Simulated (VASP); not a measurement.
Here is a VASP 6.6.1 calculation.

INCAR

```
SYSTEM = Hf
PREC = Accurate
ENCUT = 600
EDIFF = 1E-8
ISMEAR = -1
SIGMA = 0.05
LREAL = .False.
LASPH = .True.
NELM = 60
ALGO = Fast
ISIF = 3
LWAVE = .False.
LCHARG = .False.
GGA = PE
IBRION = 6
NFREE = 2
POTIM = 0.015
NSW = 1
```

KPOINTS

```
regular mesh
0
Gamma
  7 7 7
  0 0 0
```

Contents of POSCAR:

```
Hf
1.0
   -1.8050000000      1.8050000000      1.8050000000
    1.8050000000     -1.8050000000      1.8050000000
    1.8050000000      1.8050000000     -1.8050000000
Hf
1
Direct
    0.0000000000      0.0000000000      0.0000000000
```

Potentials or basis: VASP PAW PBE potentials, release 64 (Hf_pv).

Launch:

```bash
$ cat potpaw_PBE.64/Hf_pv/POTCAR > POTCAR
$ mpirun -np 1 vasp_std > vasp.out
```

Q: Estimate the elastic constants C11, C12, C44.

A: 103, 92, 60 GPa.

Q: Estimate the Voigt bulk modulus.

A: 95 GPa.

Clamped-ion elastic tensor (GPa):
```
103  92  92   0   0   0
 92 103  92   0   0   0
 92  92 103   0   0   0
  0   0   0  60   0   0
  0   0   0   0  60   0
  0   0   0   0   0  60
```

On the elastic constants: the cell is under a tension of 4.3 GPa (a pressure of −4.3 GPa), the mean of the first three numbers on OUTCAR's first "in kB" line. By convention, VASP's IBRION = 6 tables give the curvature of the energy in logarithmic strain, while the moduli and stability follow from the slopes of stress against strain. In a stressed cell the two differ by the pressure in the nine constants of the upper-left block (C11, C12, …, C33). So 4.3 GPa was taken from those nine, and the others, such as C44, are unchanged. That makes C11 103 GPa in place of 107, and the Voigt bulk modulus 95 GPa in place of 100.

Caveat: the cell is under stress, which shifts elastic constants.

The PBE elastic-constant run behind this took 3.6 min (wall time) on one MPI rank of Intel Xeon Platinum 8259CL (Skylake/Cascade Lake). The host was shared with other jobs.
